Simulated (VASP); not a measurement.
# Ga36H2N36O in VASP: single point with PBE

Aim: the single point of Ga36H2N36O with PBE.

All numbers are computed with VASP 6.6.1; they aren't measurements. Logs are shortened: lines on timing, memory, paths and dates and some standing lists are left out, and cuts for length are marked.

## Step 1: The cell of the first run

The cell holds a slab with vacuum, 75 atoms: a = 9.567 Å, b = 10.370 Å, c = 21.944 Å, α = 90.00°, β = 90.00°, γ = 90.00°.

## Step 2: Single point, PBE

The input, INCAR:

```
PREC = Accurate
ENCUT = 520
EDIFF = 1E-6
ISMEAR = 0
SIGMA = 0.03
LREAL = Auto
LASPH = True
NELM = 120
ALGO = Normal
ISIF = 2
LWAVE = False
LCHARG = False
GGA = PE
NBANDS = 371
GGA_COMPAT = False
NELMDL = -8
```

The input, KPOINTS:

```
Automatic mesh
0
Gamma
  1 1 1
```

The input, POSCAR:

```
Ga36H2N36O
1.0
    9.5670000000      0.0000000000      0.0000000000
    0.0000000000     10.3700000000      0.0000000000
    0.0000000000      0.0000000000     21.9440950296
Ga N O H
36 36 1 2
Direct
    0.1666666700      0.0000000000      0.1139258600
    0.0000000000      0.2500000000      0.1558772400
    0.0000309900      0.0054704900      0.2415931700
    0.1665369100      0.2562563200      0.2808187500
    0.1689155000      0.0003430500      0.3709518200
   -0.0004895200      0.2704049600      0.3970512300
    0.1666666700      0.5000000000      0.1139258600
    0.0000000000      0.7500000000      0.1558772400
   -0.0001782700      0.5071335200      0.2414661000
    0.1686979700      0.7572750400      0.2827526800
    0.1608855200      0.5091816200      0.3685624800
    0.0017141300      0.7702472600      0.3971778400
    0.5000000000      0.0000000000      0.1139258600
    0.3333333300      0.2500000000      0.1558772400
    0.3333276000      0.0056794900      0.2414254500
    0.5001166600      0.2562367400      0.2808260600
    0.4977157700      0.0003474600      0.3709737400
    0.3333125200      0.2611712200      0.3980153900
    0.5000000000      0.5000000000      0.1139258600
    0.3333333300      0.7500000000      0.1558772400
    0.3333189700      0.5076286300      0.2408531400
    0.4979329400      0.7572642100      0.2827661400
    0.5058172300      0.5091042700      0.3685391500
    0.3334784700      0.7639725100      0.4131337000
    0.8333333300      0.0000000000      0.1139258600
    0.6666666700      0.2500000000      0.1558772400
    0.6665990900      0.0054599600      0.2415937100
    0.8333289000      0.2571524800      0.2812089400
    0.8333159300      0.0028353200      0.3709977800
    0.6671848200      0.2703421800      0.3970541200
    0.8333333300      0.5000000000      0.1139258600
    0.6666666700      0.7500000000      0.1558772400
    0.6668351400      0.5071239100      0.2414595000
    0.8332825100      0.7563051300      0.2813722700
    0.8333330300      0.5048388400      0.3718217700
    0.6648639300      0.7702227800      0.3972662900
    0.1666666700      0.1885000000      0.1139258600
    0.0000000000      0.4385000000      0.1558772400
   -0.0001458700      0.1931619600      0.2427242900
    0.1678738500      0.4440754000      0.2825871700
    0.1663776800      0.1913312700      0.3685464600
    0.0008703000      0.4445079000      0.4087991500
    0.1666666700      0.6885000000      0.1139258600
    0.0000000000      0.9385000000      0.1558772400
    0.0008941100      0.6937007500      0.2427600500
    0.1668611300      0.9449400900      0.2818138200
    0.1688259400      0.6940252000      0.3679638800
    0.0002610300      0.9449720100      0.4079942700
    0.5000000000      0.1885000000      0.1139258600
    0.3333333300      0.4385000000      0.1558772400
    0.3333264400      0.1933272100      0.2426441500
    0.4987663800      0.4440654300      0.2825733400
    0.5002685000      0.1913465400      0.3685572000
    0.3333238100      0.4424985900      0.4078378600
    0.5000000000      0.6885000000      0.1139258600
    0.3333333300      0.9385000000      0.1558772400
    0.3333139900      0.6936035100      0.2421859200
    0.4997707900      0.9449449400      0.2818272200
    0.4978386600      0.6939656000      0.3679517000
    0.3332907300      0.9452578700      0.4091395700
    0.8333333300      0.1885000000      0.1139258600
    0.6666666700      0.4385000000      0.1558772400
    0.6668023000      0.1931516100      0.2427290700
    0.8333308100      0.4447001000      0.2825684700
    0.8333559300      0.1913257400      0.3685144100
    0.6658241800      0.4444548800      0.4087658100
    0.8333333300      0.6885000000      0.1139258600
    0.6666666700      0.9385000000      0.1558772400
    0.6657087000      0.6936912400      0.2427592300
    0.8333216800      0.9441610000      0.2820152000
    0.8332892700      0.6918582100      0.3690219600
    0.6663879600      0.9449872400      0.4079889900
    0.3350142200      0.6693091400      0.4850697100
    0.3332658800      0.4814270000      0.4511786300
    0.3306101600      0.7235301000      0.5209551700
```

Potentials or basis: VASP PAW PBE potentials, release 64 (Ga_d, N, O, H).

Launch:

```bash
cat potpaw_PBE.64/Ga_d/POTCAR potpaw_PBE.64/N/POTCAR potpaw_PBE.64/O/POTCAR potpaw_PBE.64/H/POTCAR > POTCAR
mpirun -np 1 vasp_gam > vasp.out
```

OUTCAR:

```text
PREC = Accurate
   ENCUT = 520
   EDIFF = 1E-6
   ISMEAR = 0
   LREAL = Auto
   LASPH = True
   NELM = 120
   ISIF = 2
   GGA = PE
   NELMDL = -8

 ion  position               nearest neighbor table
   1  0.167  0.000  0.114-  56 1.95  44 1.95  37 1.95
   2  0.000  0.250  0.156-  37 1.95  61 1.95  38 1.95  39 1.99
   3  0.000  0.005  0.242-  46 1.93  70 1.93  39 1.95  44 2.01
   4  0.167  0.256  0.281-  39 1.92  51 1.92  40 1.95  41 2.04
   5  0.169  0.000  0.371-  60 1.87  48 1.90  41 1.98  46 2.04
   6  1.000  0.270  0.397-  42 1.82  65 1.90  41 1.90
   7  0.167  0.500  0.114-  50 1.95  38 1.95  43 1.95
   8  0.000  0.750  0.156-  43 1.95  67 1.95  44 1.95  45 1.99
   9  1.000  0.507  0.241-  45 1.93  64 1.94  40 1.96  38 2.01
  10  0.169  0.757  0.283-  57 1.93  45 1.94  46 1.95  47 1.98
  11  0.161  0.509  0.369-  42 1.89  47 1.92  54 1.99  40 2.00
  12  0.002  0.770  0.397-  48 1.83  47 1.90  71 1.91
  13  0.500  0.000  0.114-  56 1.95  68 1.95  49 1.95
  14  0.333  0.250  0.156-  37 1.95  49 1.95  50 1.95  51 1.99
  15  0.333  0.006  0.241-  58 1.93  46 1.93  51 1.95  56 2.00
  16  0.500  0.256  0.281-  63 1.92  51 1.92  52 1.95  53 2.04
  17  0.498  0.000  0.371-  60 1.87  72 1.90  53 1.98  58 2.04
[... 40 lines left out ...]
  58  0.500  0.945  0.282-  15 1.93  27 1.93  22 1.95  17 2.04
  59  0.498  0.694  0.368-  36 1.90  23 1.92  22 1.98  24 2.00
  60  0.333  0.945  0.409-   5 1.87  17 1.87  24 1.88
  61  0.833  0.188  0.114-  26 1.95   2 1.95  25 1.95
  62  0.667  0.438  0.156-  31 1.95  19 1.95  26 1.95  33 2.01
  63  0.667  0.193  0.243-  16 1.92  28 1.92  27 1.95  26 1.99
  64  0.833  0.445  0.283-   9 1.94  33 1.94  28 1.95  35 2.06
  65  0.833  0.191  0.369-  30 1.89   6 1.90  29 1.96  28 2.03
  66  0.666  0.444  0.409-  30 1.82  23 1.89  35 1.90
  67  0.833  0.688  0.114-  32 1.95   8 1.95  31 1.95
  68  0.667  0.938  0.156-  25 1.95  13 1.95  32 1.95  27 2.01
  69  0.666  0.694  0.243-  34 1.93  33 1.93  22 1.94  32 1.99
  70  0.833  0.944  0.282-   3 1.93  27 1.93  34 1.95  29 2.05
  71  0.833  0.692  0.369-  12 1.91  36 1.91  35 1.94  34 2.04
  72  0.666  0.945  0.408-  36 1.83  29 1.89  17 1.90
  73  0.335  0.669  0.485-  75 0.97  24 1.86
  74  0.333  0.481  0.451-  54 1.03
  75  0.331  0.724  0.521-  73 0.97

  LATTYP: Found a simple orthorhombic cell.
 ALAT       =     9.5670000000
 B/A-ratio  =     1.0839343577
 C/A-ratio  =     2.2937279220

  Lattice vectors:

 A1 = (   9.5670000000,   0.0000000000,   0.0000000000)
 A2 = (   0.0000000000,  10.3700000000,   0.0000000000)
 A3 = (   0.0000000000,   0.0000000000,  21.9440950296)

Analysis of symmetry for initial positions (statically):
=====================================================================
 Subroutine PRICEL returns:
 Original cell was already a primitive cell.

 Routine SETGRP: Setting up the symmetry group for a
 simple orthorhombic supercell.

 Subroutine GETGRP returns: Found  1 space group operations
 (whereof  1 operations were pure point group operations)
 out of a pool of  8 trial point group operations.

The static configuration has the point symmetry C_1 .

Analysis of symmetry for dynamics (positions and initial velocities):
=====================================================================
 Subroutine PRICEL returns:
 Original cell was already a primitive cell.

 Routine SETGRP: Setting up the symmetry group for a
 simple orthorhombic supercell.

 Subroutine GETGRP returns: Found  1 space group operations
 (whereof  1 operations were pure point group operations)
 out of a pool of  8 trial point group operations.

The dynamic configuration has the point symmetry C_1 .

 Subroutine INISYM returns: Found  1 space group operations
 (whereof  1 operations are pure point group operations),
[... 172 lines left out ...]

 KPOINTS: Automatic mesh

Automatic generation of k-mesh.
 Grid dimensions read from file:
 generate k-points for:    1    1    1

 Generating k-lattice:

  Cartesian coordinates                     Fractional coordinates (reciprocal lattice)
     0.104525975  0.000000000  0.000000000     1.000000000  0.000000000  0.000000000
     0.000000000  0.096432015  0.000000000     0.000000000  1.000000000  0.000000000
     0.000000000  0.000000000  0.045570346     0.000000000  0.000000000  1.000000000

  Length of vectors
     0.104525975  0.096432015  0.045570346

  Shift w.r.t. Gamma in fractional coordinates (k-lattice)
     0.000000000  0.000000000  0.000000000

 Subroutine IBZKPT returns following result:
 ===========================================

 Found      1 irreducible k-points:

 Following reciprocal coordinates:
            Coordinates               Weight
  0.000000  0.000000  0.000000      1.000000
   k-points           NKPTS =      1   k-points in BZ     NKDIM =      1   number of bands    NBANDS=    371
   number of dos      NEDOS =    301   number of ions     NIONS =     75
   total plane-waves  NPLWV = 967680
   dimension x,y,z NGX =    72 NGY =   80 NGZ =  168
   dimension x,y,z NGXF=   144 NGYF=  160 NGZF=  336
   ions per type =              36  36   1   2
   NGX,Y,Z   is equivalent  to a cutoff of  12.51, 12.83, 12.73 a.u.
   NGXF,Y,Z  is equivalent  to a cutoff of  25.02, 25.65, 25.45 a.u.
 SYSTEM =  unknown system
   PREC   = accura    normal or accurate (medium, high low for compatibility)
   ISTART =      0    job   : 0-new  1-cont  2-samecut
   ICHARG =      2    charge: 1-file 2-atom 10-const
   ISPIN  =      1    spin polarized calculation?
   LNONCOLLINEAR =      F non collinear calculations
   LSORBIT =      F    spin-orbit coupling
   LASPH  =      T    aspherical Exc in radial PAW
   ENCUT  =  520.0 eV  38.22 Ry    6.18 a.u.  17.79 19.28 40.80*2*pi/ulx,y,z
   NELM   =    120;   NELMIN=  2; NELMDL= -8     # of ELM steps
   EDIFF  = 0.1E-05   stopping-criterion for ELM
   LREAL  =      T    real-space projection
   EDIFFG = 0.1E-04   stopping-criterion for IOM
   NSW    =      0    number of steps for IOM
[... 5 lines left out ...]
   TEBEG  =    0.0;   TEEND  =   0.0 temperature during run
   PSTRESS=    0.0 pullay stress
   NELECT =     656.0000    total number of electrons
   NUPDOWN=      -1.0000    fix difference up-down
   EMIN   =  10.00;   EMAX   =-10.00  energy-range for DOS
   EFERMI =   0.00;   METHOD = LEGACY
   ISMEAR =     0;   SIGMA  =   0.03  broadening in eV -4-tet -1-fermi 0-gaus
   EFERMI_NEDOS =   21; number of points for ismear=-14 and -15
   IALGO  =     38    algorithm
   IMIX   =      4    mixing-type and parameters
     AMIX     =   0.40;   BMIX     =  1.00
     AMIX_MAG =   1.60;   BMIX_MAG =  1.00
  volume/ion in A,a.u.               =      29.03       195.89
  Fermi-wavevector in a.u.,A,eV,Ry     =   1.097536  2.074042 16.389373  1.204585
  Thomas-Fermi vector in A             =   2.233898
   LORBIT       =      0    0 simple, 1 ext, 2 COOP (PROOUT), +10 PAW based schemes
   GGA     = PE    functional components
   LHFCALC =     F    Hartree Fock is set to
   AEXX    =    0.0000 exact exchange contribution
   IVDW    =     0    specifies the selected vdW correction
   LEPSILON=     F    determine dielectric tensor
   LRPA    =     F    only Hartree local field effects (RPA)
 non-spin polarized calculation
 Gauss-broadening in eV      SIGMA  =   0.03
  energy-cutoff  :      520.00
  volume of cell :     2177.07
 maximum number of plane-waves:     29305
 NGX is ok and might be reduce to    70
   NGX = 35   NGY = 39   NGZ = 81

 number of electron     655.9999939 magnetization

 Free energy of the ion-electron system (eV)
  ---------------------------------------------------
  ext. energy  EPLUGINS =         0.00000000
  ---------------------------------------------------
  free energy    TOTEN  =      -429.22431705 eV

  energy without entropy =     -429.22431705  energy(sigma->0) =     -429.22431705

 E-fermi :  -0.7620     XC(G=0):  -5.1887

 val. band max:       -0.9225951154   @ k =   0.0000   0.0000   0.0000
 cond. band min:      -0.2285701017   @ k =   0.0000   0.0000   0.0000
 fundamental gap:      0.6940250137
 Fermi energy:        -0.7619553048

 k-point     1 :       0.0000    0.0000    0.0000
  band No.  band energies     occupation
      1     -19.5215      2.00000
      2     -17.5232      2.00000
      3     -17.2672      2.00000
      4     -17.0912      2.00000
      5     -17.0581      2.00000
      6     -16.9445      2.00000
[... 332 lines left out ...]
    339       2.1425      0.00000
    340       2.6665      0.00000
 [bands above 340 left out]

------------------------ aborting loop because EDIFF is reached ----------------------------------------

  FORCE on cell =-STRESS in cart. coord.  units (eV):
  Direction    XX          YY          ZZ          XY          YZ          ZX
  --------------------------------------------------------------------------------------
  -------------------------------------------------------------------------------------
  Total       38.2167315      8.4819061     -1.2819523     -0.0144109     -7.1019130     -0.0028978
  in kB       28.1249603      6.2421160     -0.9434313     -0.0106054     -5.2265334     -0.0021326
  external PRESSURE =      11.1412150 kB  Pullay stress =       0.0000000 kB

 VOLUME and BASIS-vectors are now :
 -----------------------------------------------------------------------------
  energy-cutoff  :      520.00
  volume of cell :     2177.07
      direct lattice vectors                 reciprocal lattice vectors
     9.567000000  0.000000000  0.000000000     0.104525975  0.000000000  0.000000000
     0.000000000 10.370000000  0.000000000     0.000000000  0.096432015  0.000000000
     0.000000000  0.000000000 21.944095030     0.000000000  0.000000000  0.045570346

 POSITION                                       TOTAL-FORCE (eV/Angst)
 -----------------------------------------------------------------------------------
      1.59450      0.00000      2.50000        -0.000380      1.865989      1.451685
      0.00000      2.59250      3.42058        -0.008516     -0.996106     -1.347727
      0.00030      0.05673      5.30154         0.000313      0.002296     -0.018121
      1.59326      2.65738      6.16231         0.000338      0.003382      0.001863
      1.61601      0.00356      8.14020         0.004544     -0.009086      0.106980
      9.56232      2.80410      8.71293        -0.005392      0.020331      0.098451
[... 67 lines left out ...]
      3.18835      4.99240      9.90071         0.002692      0.003309      0.025804
      3.16295      7.50301     11.43189        -0.001911      0.039790      0.104309
 -----------------------------------------------------------------------------------
    total drift:                               -0.000103     -0.008360     -0.008195

  FREE ENERGIE OF THE ION-ELECTRON SYSTEM (eV)
  ---------------------------------------------------
  free  energy   TOTEN  =      -429.2243170470 eV

  energy  without entropy=     -429.2243170470  energy(sigma->0) =     -429.22431705
```

It took 37 min on 1 thread of Intel Xeon Platinum 8375C at 2.90GHz (Ice Lake), shared host; peak memory 1.9 GiB.

Results:

| Item | Value |
| --- | --- |
| Free energy | -429.2243 eV |
| Largest force | 2.435 eV/Å |
| Band gap on the k mesh | 0.69 eV |

Forces in eV/Å, atoms in the order of the input:
```
Ga   0.000  1.866  1.452
Ga  -0.009 -0.996 -1.348
Ga   0.000  0.002 -0.018
Ga   0.000  0.003  0.002
Ga   0.005 -0.009  0.107
Ga  -0.005  0.020  0.098
Ga  -0.014  1.965  1.408
Ga   0.035 -0.974 -1.236
Ga   0.000  0.000 -0.017
Ga  -0.003  0.000  0.015
Ga  -0.013 -0.002  0.088
Ga  -0.003  0.030  0.098
Ga   0.000  1.866  1.452
Ga   0.000 -0.996 -1.378
Ga  -0.001  0.005 -0.017
Ga   0.000  0.005  0.001
Ga  -0.005 -0.007  0.106
Ga   0.001  0.001  0.083
Ga   0.014  1.965  1.408
Ga   0.000 -0.947 -1.293
Ga   0.000  0.002 -0.022
Ga   0.003  0.000  0.015
Ga   0.011  0.004  0.095
Ga   0.000  0.033  0.070
Ga   0.000  1.854  1.432
Ga   0.008 -0.997 -1.347
Ga   0.001  0.003 -0.016
Ga   0.000  0.002  0.007
Ga   0.001 -0.008  0.108
Ga   0.003  0.025  0.099
Ga   0.000  1.959  1.447
Ga  -0.036 -0.974 -1.236
Ga  -0.001  0.000 -0.016
Ga   0.001  0.001  0.006
Ga   0.001 -0.006  0.102
Ga   0.003  0.027  0.095
N    0.000 -0.577  0.387
N    0.018 -0.322 -0.707
N    0.000  0.002  0.004
N    0.002 -0.005 -0.002
N    0.002  0.005  0.058
N    0.001 -0.023  0.038
N   -0.007 -0.667  0.339
N    0.001 -0.303 -0.827
N    0.000  0.002  0.001
N    0.001  0.001 -0.003
N   -0.006 -0.011  0.040
N   -0.004 -0.012  0.035
N    0.000 -0.577  0.387
N    0.000 -0.340 -0.759
N    0.000  0.001  0.003
N    0.000 -0.007 -0.002
N   -0.003  0.002  0.057
N    0.000 -0.015  0.060
N    0.006 -0.667  0.338
N    0.000 -0.296 -0.865
N    0.000  0.001 -0.002
N    0.000 -0.001 -0.003
N    0.012 -0.011  0.030
N    0.000  0.008  0.033
N    0.000 -0.560  0.389
N   -0.018 -0.322 -0.707
N    0.000  0.003  0.003
N    0.000 -0.001  0.001
N    0.000 -0.001  0.054
N   -0.002 -0.026  0.039
N    0.000 -0.667  0.348
N   -0.001 -0.303 -0.827
N    0.001  0.002 -0.001
N   -0.001  0.001 -0.001
N   -0.002 -0.008  0.052
N    0.003 -0.014  0.036
O   -0.003 -0.057 -0.004
H    0.003  0.003  0.026
H   -0.002  0.040  0.104
```

Caveat: the k points lie up to 0.66 Å⁻¹ apart; there is no dipole correction, which matters where the two faces differ; semilocal functionals underestimate gaps, and a narrow one can read as zero.
